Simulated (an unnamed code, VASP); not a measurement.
**Two plane-wave programs on B2Pt2Cl**

```
CELL_PARAMETERS angstrom
3.75182 0.00000 0.00000
0.00000 3.75182 0.00000
0.00000 0.00000 7.38021
ATOMIC_POSITIONS crystal
B 0.50000 0.00000 0.32596
B 0.00000 0.50000 0.32596
Pt 0.50000 0.00000 0.57950
Pt 0.00000 0.50000 0.57950
Cl 0.00000 0.00000 0.86250
```

Alike in both runs: functional PBE; k mesh 10 × 10 × 6; occupations gaussian, width 0.1 eV; no spin polarisation.

The unnamed code relaxed the structure, and its values are those at the end. VASP's run is a single point on that final structure, the one shown.

```csv
,VASP,unnamed code
version,VASP 6.6.1,unnamed code
potentials or method,"VASP PAW PBE potentials, release 64 (B, Pt_sv_GW, Cl)","scalar-relativistic, plane waves, PAW"
plane-wave cutoff (eV),570,420
valence electrons in the cell,49,49
```

|  | VASP | unnamed code | unnamed code less VASP |
| --- | --- | --- | --- |
| gap on the k mesh at the Fermi level (eV) | none | none | - |
| pressure (GPa) | -0.5 | 0.0 | +0.51 |
| rms of the force components (eV/Å) | 0.017 | 0.002 | -0.0151 |

A gap of «none» marks a metal or a gap that the smearing closes.

Spin-orbit coupling is off throughout.

Run times:

- unnamed code: 256 s of wall time on 1 thread of an Arm Neoverse V1, started by `dft run input.yaml --threads 1 --pin off --max-ram 2560MiB --backend cpu --events-out ev --progress --plain --runs-dir out`.

Each time is that of a single run on a shared host, so it is rough. The unnamed code's time covers its whole relaxation, of 9 steps. The unnamed code was a development build.
